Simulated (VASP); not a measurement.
# Si2Ni (Fm-3m) in VASP: settings compared

The runs below take Si2Ni through relaxation of cell and atoms, single point, with PBE+U, RPBE+D4+U.

Program: VASP 6.6.1. These are calculated values, not measurements. Logs are shortened: lines on timing, memory, paths and dates and some standing lists are left out, and cuts for length are marked.

## 1. The cell of the first run

The structure is cubic, space group Fm-3m (No. 225). The conventional cell has a = 5.406 Å, b = 5.406 Å, c = 5.406 Å, α = 90.00°, β = 90.00°, γ = 90.00°. Ni (site symmetry m-3m) has 8 Si at 2.34 Å within 3.1 Å. Within 3.1 Å of Si (site symmetry -43m) lie 4 Ni at 2.34 Å and 6 Si at 2.70 Å.

## 2. Relaxation of cell and atoms, PBE+U, collinear spin, ferromagnetic start

Input file INCAR:

```
PREC = Accurate ; ENCUT = 690
EDIFF = 1E-7 ; ISMEAR = -1
SIGMA = 0.05 ; LREAL = F
LASPH = T ; NELM = 200
ALGO = Normal ; ISIF = 3
LWAVE = F ; LCHARG = F
ISPIN = 2 ; MAGMOM = 1 0 0
LORBIT = 11 ; LMAXMIX = 4
LDAU = T ; LDAUTYPE = 2
LDAUL = 2 -1 ; LDAUU = 5 0
LDAUJ = 0 0 ; LDAUPRINT = 1
GGA = PE ; IBRION = 2
NSW = 60 ; EDIFFG = -0.01
GGA_COMPAT = F ; NELMIN = 4
```

Input file KPOINTS:

```
Automatic mesh
0
Gamma
  9 9 9
```

Input file POSCAR:

```
Si2Ni
1.0
    0.0000000000      2.7030000000      2.7030000000
    2.7030000000      0.0000000000      2.7030000000
    2.7030000000      2.7030000000      0.0000000000
Ni Si
1 2
Direct
    0.0000000000      0.0000000000      0.0000000000
    0.7500000000      0.7500000000      0.7500000000
    0.2500000000      0.2500000000      0.2500000000
```

Potentials or basis: VASP PAW PBE potentials, release 64 (Ni_sv_GW, Si).

Started as:

```
$ cat potpaw_PBE.64/Ni_sv_GW/POTCAR potpaw_PBE.64/Si/POTCAR > POTCAR
$ mpirun -np 1 vasp_std > vasp.out
```

OUTCAR:

```text
PREC = Accurate
   ENCUT = 690
   EDIFF = 1E-7
   ISMEAR = -1
   LREAL = F
   LASPH = T
   NELM = 200
   ISIF = 3
   ISPIN = 2
   LORBIT = 11
   GGA = PE
   IBRION = 2
   NSW = 60
   EDIFFG = -0.01
   NELMIN = 4

 ion  position               nearest neighbor table
   1  0.000  0.000  0.000-   2 2.34   2 2.34   3 2.34   3 2.34   2 2.34   2 2.34   3 2.34   3 2.34

   2  0.750  0.750  0.750-   1 2.34   1 2.34   1 2.34   1 2.34   3 2.70   3 2.70   3 2.70   3 2.70
                             3 2.70   3 2.70
   3  0.250  0.250  0.250-   1 2.34   1 2.34   1 2.34   1 2.34   2 2.70   2 2.70   2 2.70   2 2.70
                             2 2.70   2 2.70

  LATTYP: Found a face centered cubic cell.
 ALAT       =     5.4060000000

  Lattice vectors:

 A1 = (   0.0000000000,   2.7030000000,   2.7030000000)
 A2 = (   2.7030000000,   0.0000000000,   2.7030000000)
 A3 = (   2.7030000000,   2.7030000000,   0.0000000000)

Analysis of symmetry for initial positions (statically):
=====================================================================
 Subroutine PRICEL returns:
 Original cell was already a primitive cell.

 Routine SETGRP: Setting up the symmetry group for a
 face centered cubic supercell.

 Subroutine GETGRP returns: Found 48 space group operations
 (whereof 48 operations were pure point group operations)
 out of a pool of 48 trial point group operations.

The static configuration has the point symmetry O_h .

Analysis of symmetry for dynamics (positions and initial velocities):
=====================================================================
 Subroutine PRICEL returns:
 Original cell was already a primitive cell.

 Routine SETGRP: Setting up the symmetry group for a
 face centered cubic supercell.

 Subroutine GETGRP returns: Found 48 space group operations
 (whereof 48 operations were pure point group operations)
 out of a pool of 48 trial point group operations.

The dynamic configuration has the point symmetry O_h .

Analysis of structural, dynamic, and magnetic symmetry:
=====================================================================
 Subroutine PRICEL returns:
 Original cell was already a primitive cell.

 Routine SETGRP: Setting up the symmetry group for a
 face centered cubic supercell.

 Subroutine GETGRP returns: Found 48 space group operations
 (whereof 48 operations were pure point group operations)
 out of a pool of 48 trial point group operations.

The overall configuration has the point symmetry O_h .

 Subroutine INISYM returns: Found 48 space group operations
 (whereof 48 operations are pure point group operations),
 and found     1 'primitive' translations

----------------------------------------------------------------------------------------

                                     Primitive cell

  volume of cell :      39.4974

  direct lattice vectors                    reciprocal lattice vectors
     0.000000000  2.703000000  2.703000000    -0.184979652  0.184979652  0.184979652
     2.703000000  0.000000000  2.703000000     0.184979652 -0.184979652  0.184979652
     2.703000000  2.703000000  0.000000000     0.184979652  0.184979652 -0.184979652

  length of vectors
     3.822619259  3.822619259  3.822619259     0.320394156  0.320394156  0.320394156

  position of ions in fractional coordinates (direct lattice)
     0.000000000  0.000000000  0.000000000
     0.750000000  0.750000000  0.750000000
     0.250000000  0.250000000  0.250000000

  ion indices of the primitive-cell ions
   primitive index   ion index
                 1           1
                 2           2
                 3           3

----------------------------------------------------------------------------------------

 KPOINTS: Automatic mesh

Automatic generation of k-mesh.
 Grid dimensions read from file:
 generate k-points for:    9    9    9

 Generating k-lattice:

  Cartesian coordinates                     Fractional coordinates (reciprocal lattice)
    -0.020553295  0.020553295  0.020553295     0.111111111  0.000000000  0.000000000
     0.020553295 -0.020553295  0.020553295     0.000000000  0.111111111  0.000000000
     0.020553295  0.020553295 -0.020553295     0.000000000  0.000000000  0.111111111

  Length of vectors
     0.035599351  0.035599351  0.035599351

  Shift w.r.t. Gamma in fractional coordinates (k-lattice)
     0.000000000  0.000000000  0.000000000

 Subroutine IBZKPT returns following result:
 ===========================================

 Found     35 irreducible k-points:

 Following reciprocal coordinates:
            Coordinates               Weight
  0.000000  0.000000  0.000000      1.000000
  0.111111  0.000000  0.000000      8.000000
  0.222222  0.000000  0.000000      8.000000
  0.333333  0.000000  0.000000      8.000000
  0.444444  0.000000  0.000000      8.000000
  0.111111  0.111111  0.000000      6.000000
[... 16 lines left out ...]
 -0.333333  0.333333  0.000000     12.000000
  0.444444  0.444444  0.000000      6.000000
 [... further k-points ...]
   k-points           NKPTS =     35   k-points in BZ     NKDIM =     35   number of bands    NBANDS=     18
   number of dos      NEDOS =    301   number of ions     NIONS =      3
   total plane-waves  NPLWV =  46656
   dimension x,y,z NGX =    36 NGY =   36 NGZ =   36
   dimension x,y,z NGXF=    72 NGYF=   72 NGZF=   72
   ions per type =               1   2
   NGX,Y,Z   is equivalent  to a cutoff of  15.66, 15.66, 15.66 a.u.
   NGXF,Y,Z  is equivalent  to a cutoff of  31.31, 31.31, 31.31 a.u.
 SYSTEM =  unknown system
   PREC   = accura    normal or accurate (medium, high low for compatibility)
   ISTART =      0    job   : 0-new  1-cont  2-samecut
   ICHARG =      2    charge: 1-file 2-atom 10-const
   ISPIN  =      2    spin polarized calculation?
   LNONCOLLINEAR =      F non collinear calculations
   LSORBIT =      F    spin-orbit coupling
   LASPH  =      T    aspherical Exc in radial PAW
   ENCUT  =  690.0 eV  50.71 Ry    7.12 a.u.   8.19  8.19  8.19*2*pi/ulx,y,z
   NELM   =    200;   NELMIN=  4; NELMDL= -5     # of ELM steps
   EDIFF  = 0.1E-06   stopping-criterion for ELM
   LREAL  =      F    real-space projection
   EDIFFG = -.1E-01   stopping-criterion for IOM
   NSW    =     60    number of steps for IOM
   IBRION =      2    ionic relax: 0-MD 1-quasi-New 2-CG
   NFREE  =      1    steps in history (QN), initial steepest desc. (CG)
   ISIF   =      3    stress and relaxation
   ISYM   =      2    0-nonsym 1-usesym 2-fastsym
   POTIM  = 0.5000    time-step for ionic-motion
   TEBEG  =    0.0;   TEEND  =   0.0 temperature during run
   PSTRESS=    0.0 pullay stress
   NELECT =      26.0000    total number of electrons
   NUPDOWN=      -1.0000    fix difference up-down
   EMIN   =  10.00;   EMAX   =-10.00  energy-range for DOS
   EFERMI =   0.00;   METHOD = LEGACY
   ISMEAR =    -1;   SIGMA  =   0.05  broadening in eV -4-tet -1-fermi 0-gaus
   EFERMI_NEDOS =   21; number of points for ismear=-14 and -15
   IALGO  =     38    algorithm
   IMIX   =      4    mixing-type and parameters
     AMIX     =   0.40;   BMIX     =  1.00
     AMIX_MAG =   1.60;   BMIX_MAG =  1.00
  volume/ion in A,a.u.               =      13.17        88.85
  Fermi-wavevector in a.u.,A,eV,Ry     =   1.424109  2.691176 27.593792  2.028086
  Thomas-Fermi vector in A             =   2.544635
   LORBIT       =     11    0 simple, 1 ext, 2 COOP (PROOUT), +10 PAW based schemes
 LDA+U is selected, type is set to LDAUTYPE =  2
   angular momentum for each species LDAUL =     2   -1
   U (eV)           for each species LDAUU =   5.0  0.0
   J (eV)           for each species LDAUJ =   0.0  0.0
   GGA     = PE    functional components
   LHFCALC =     F    Hartree Fock is set to
   AEXX    =    0.0000 exact exchange contribution
   IVDW    =     0    specifies the selected vdW correction
   LEPSILON=     F    determine dielectric tensor
   LRPA    =     F    only Hartree local field effects (RPA)
 conjugate gradient relaxation of ions
 spin polarized calculation
  energy-cutoff  :      690.00
  volume of cell :       39.50
 maximum number of plane-waves:      1640
 NGX is ok and might be reduce to    36

--------------------------------------- Ionic step        1  -------------------------------------------

 number of electron      25.9999993 magnetization      -0.0000102

 number of electron      25.9999993 magnetization       0.0000075

 Free energy of the ion-electron system (eV)
  ---------------------------------------------------
  ext. energy  EPLUGINS =         0.00000000
  ---------------------------------------------------
  free energy    TOTEN  =       -14.26881764 eV

  energy without entropy =      -14.26145925  energy(sigma->0) =      -14.26513844

------------------------ aborting loop because EDIFF is reached ----------------------------------------

  FORCE on cell =-STRESS in cart. coord.  units (eV):
  Direction    XX          YY          ZZ          XY          YZ          ZX
  --------------------------------------------------------------------------------------
  -------------------------------------------------------------------------------------
  Total        0.6557191      0.6557191      0.6557191     -0.0000000     -0.0000000     -0.0000000
  in kB       26.5986939     26.5986939     26.5986939     -0.0000000     -0.0000000     -0.0000000
  external PRESSURE =      26.5986939 kB  Pullay stress =       0.0000000 kB
[... 61 lines left out ...]
  energy  without entropy=      -14.2646840595  energy(sigma->0) =      -14.26777681

--------------------------------------- Ionic step        3  -------------------------------------------

 number of electron      25.9999988 magnetization      -0.0000035

atom =   1  type =  1  l = 2

 onsite density matrix

spin component  1

  0.7694 -0.0000  0.0000  0.0000 -0.0000
 -0.0000  0.7694  0.0000 -0.0000  0.0000
  0.0000  0.0000  0.8457 -0.0000  0.0000
  0.0000 -0.0000 -0.0000  0.7694 -0.0000
 -0.0000  0.0000  0.0000 -0.0000  0.8457

spin component  2

  0.7694 -0.0000  0.0000  0.0000 -0.0000
 -0.0000  0.7694  0.0000 -0.0000  0.0000
  0.0000  0.0000  0.8457 -0.0000  0.0000
  0.0000 -0.0000 -0.0000  0.7694 -0.0000
 -0.0000  0.0000  0.0000 -0.0000  0.8457

 occupancies and eigenvectors

  o =  0.7694  v =  1.0000  0.0000  0.0000  0.0000  0.0000  0.0000  0.0000  0.0000  0.0000  0.0000      0.0000  0.0000  0.0000  0.0000  0.0000  0.0000  0.0000  0.0000  0.0000  0.0000
  o =  0.7694  v =  0.0000  0.0197  0.0000  0.9998  0.0000  0.0000  0.0000  0.0000  0.0000  0.0000      0.0000  0.0000  0.0000  0.0000  0.0000  0.0000  0.0000  0.0000  0.0000  0.0000
  o =  0.7694  v =  0.0000  0.9998  0.0000 -0.0197  0.0000  0.0000  0.0000  0.0000  0.0000  0.0000      0.0000  0.0000  0.0000  0.0000  0.0000  0.0000  0.0000  0.0000  0.0000  0.0000
  o =  0.7694  v =  0.0000  0.0000  0.0000  0.0000  0.0000  0.0000  0.9094 -0.0000 -0.4159  0.0000      0.0000  0.0000  0.0000  0.0000  0.0000  0.0000  0.0000  0.0000  0.0000  0.0000
  o =  0.7694  v =  0.0000  0.0000  0.0000  0.0000  0.0000  1.0000  0.0000  0.0000  0.0000  0.0000      0.0000  0.0000  0.0000  0.0000  0.0000  0.0000  0.0000  0.0000  0.0000  0.0000
  o =  0.7694  v =  0.0000  0.0000  0.0000  0.0000  0.0000  0.0000  0.4159 -0.0000  0.9094  0.0000      0.0000  0.0000  0.0000  0.0000  0.0000  0.0000  0.0000  0.0000  0.0000  0.0000
  o =  0.8457  v =  0.0000 -0.0000  0.9986  0.0000  0.0534  0.0000  0.0000  0.0000  0.0000  0.0000      0.0000  0.0000  0.0000  0.0000  0.0000  0.0000  0.0000  0.0000  0.0000  0.0000
  o =  0.8457  v =  0.0000 -0.0000 -0.0534 -0.0000  0.9986  0.0000  0.0000  0.0000  0.0000  0.0000      0.0000  0.0000  0.0000  0.0000  0.0000  0.0000  0.0000  0.0000  0.0000  0.0000
  o =  0.8457  v =  0.0000  0.0000  0.0000  0.0000  0.0000  0.0000 -0.0000 -0.9989  0.0000  0.0475      0.0000  0.0000  0.0000  0.0000  0.0000  0.0000  0.0000  0.0000  0.0000  0.0000
  o =  0.8457  v =  0.0000  0.0000  0.0000  0.0000  0.0000  0.0000  0.0000 -0.0475  0.0000 -0.9989      0.0000  0.0000  0.0000  0.0000  0.0000  0.0000  0.0000  0.0000  0.0000  0.0000

 number of electron      25.9999988 magnetization       0.0000001

 Free energy of the ion-electron system (eV)
  ---------------------------------------------------
  ext. energy  EPLUGINS =         0.00000000
  ---------------------------------------------------
  free energy    TOTEN  =       -14.27453824 eV

  energy without entropy =      -14.26791064  energy(sigma->0) =      -14.27122444

 E-fermi :   9.6579     XC(G=0): -11.6512

 val. band max:        9.5571838540   @ k =   0.2222   0.1111   0.0000
 cond. band min:       9.7352977710   @ k =  -0.4444   0.3333   0.0000
 fundamental gap:      0.1781139170
 Fermi energy:         9.6578827691

 spin component 1

 k-point     1 :       0.0000    0.0000    0.0000
  band No.  band energies     occupation
      1     -93.5924      1.00000
      2     -54.0279      1.00000
      3     -54.0279      1.00000
      4     -54.0279      1.00000
      5      -3.9406      1.00000
      6       4.4536      1.00000
[... 10 lines left out ...]
     17      12.1480      0.00000
[... 1022 lines left out ...]
  FREE ENERGIE OF THE ION-ELECTRON SYSTEM (eV)
  ---------------------------------------------------
  free  energy   TOTEN  =       -14.2745382351 eV

  energy  without entropy=      -14.2679106378  energy(sigma->0) =      -14.27122444

 reached required accuracy - stopping structural energy minimisation

 total charge

# of ion       s       p       d       f       tot
--------------------------------------------------
    1        2.249   6.439   7.965   0.003  16.656
    2        0.750   0.828   0.000   0.000   1.578
    3        0.750   0.828   0.000   0.000   1.578
--------------------------------------------------
tot          3.749   8.095   7.965   0.003  19.812

 magnetization (x)

# of ion       s       p       d       f       tot
--------------------------------------------------
    1        0.000   0.000   0.000   0.000   0.000
    2       -0.000  -0.000   0.000   0.000  -0.000
    3       -0.000  -0.000   0.000   0.000  -0.000
--------------------------------------------------
tot         -0.000  -0.000   0.000   0.000  -0.000
```

Run time: 4.9 min. Hardware: 1 thread of Intel Xeon Platinum 8259CL at 2.50GHz (Skylake/Cascade Lake), shared host; peak memory 0.29 GiB.

Results:

- Free energy: -14.2745 eV
- Relaxed volume: 13.40 Å³/atom
- Relaxed cell: a = 3.845 Å, b = 3.845 Å, c = 3.845 Å, α = 60.00°, β = 60.00°, γ = 60.00°
- Space group after relaxing (to 0.1 Å): Fm-3m (No. 225)
- Energy gained by relaxing: 1.9 meV/atom
- Ionic steps: 3
- Pressure after relaxing: 0.0 GPa
- Band gap on the k mesh: zero (filled and empty bands overlap)
- Net moment: 0.00 μB per cell
- Valence electrons inside the program's atomic spheres: Ni 16.66; Si 1.58

The path:
```tsv
step	energy change (eV)	largest force (eV/Å)	pressure (GPa)	volume (Å³)
1	0.0000	0.0000	2.66	39.50
2	-0.0021	0.0000	-2.02	40.76
3	-0.0057	0.0000	0.01	40.19
```

Final structure:
```
Ni Si
1.0
     0.00000    2.71876    2.71876
     2.71876    0.00000    2.71876
     2.71876    2.71876    0.00000
Ni Si
1 2
Direct
  0.00000 0.00000 0.00000
  0.75000 0.75000 0.75000
  0.25000 0.25000 0.25000
```

Eigenvalues of the final occupation matrices:
```
    site  spin  trace               eigenvalues
site 1 d     1   4.00  0.77 0.77 0.77 0.85 0.85
site 1 d     2   4.00  0.77 0.77 0.77 0.85 0.85
```

Caveat: the moments typed at the start vanished in this run; the U is typed as a test and isn't derived for this compound. PBE usually gives volumes a little too large and moduli too small.

## 3. Single point, RPBE+D4+U, non-collinear spin, typed start, spin-orbit coupling

This run uses another cell than the first one, of 12.64 Å³/atom.

Input file INCAR:

```
  PREC = Accurate
  ENCUT = 600
  EDIFF = 1E-6
  ISMEAR = -1
  SIGMA = 0.05
  LREAL = F
  LASPH = T
  NELM = 200
  ALGO = Normal
  ISIF = 2
  LWAVE = F
  LCHARG = F
  MAGMOM = 0 0 1 0 0 0 0 0 0
  LORBIT = 11
  LSORBIT = T
  GGA_COMPAT = F
  LORBMOM = T
  LMAXMIX = 4
  LDAU = T
  LDAUTYPE = 2
  LDAUL = 2 -1
  LDAUU = 6 0
  LDAUJ = 0 0
  LDAUPRINT = 1
  GGA = RP
  IVDW = 13
  NBANDS = 31
```

Input file KPOINTS:

```
regular mesh
0
Gamma
  9 9 9
```

Input file POSCAR:

```
Si2Ni
1.0
    0.0000000000      2.6664684948      2.6664684948
    2.6664684948      0.0000000000      2.6664684948
    2.6664684948      2.6664684948      0.0000000000
Ni Si
1 2
Direct
    0.0000000000      0.0000000000      0.0000000000
    0.7500000000      0.7500000000      0.7500000000
    0.2500000000      0.2500000000      0.2500000000
```

Potentials or basis: VASP PAW PBE potentials, release 64 (Ni, Si).

Started as:

```
$ cat potpaw_PBE.64/Ni/POTCAR potpaw_PBE.64/Si/POTCAR > POTCAR
$ mpirun -np 1 vasp_ncl > vasp.out
```

Run time: 5.1 min. Hardware: 1 thread of Oxide Virtual Turin-like, shared host; peak memory 0.38 GiB.

Results (log left out):

```yaml
Free_energy: -15.5358 eV
Pressure: -5.6 GPa
Net_moment: 0.00 μB per cell
Valence_electrons_inside_the_program's_atomic_spheres: Ni 10.16; Si 1.60
Dispersion_energy_per_atom: -0.957 eV
```

Moments on the atoms (μB; x, y, z):
```
Ni  0.00 0.00 0.00
Si  0.00 0.00 0.00
Si  0.00 0.00 0.00
```

Caveat: the cell stands under tension; the PAW data sets were made with another functional, which shifts forces and pressure a little; the U is typed as a test and isn't derived for this compound.

The gap in the log of VASP goes by the Fermi energy; the results here count the filled bands.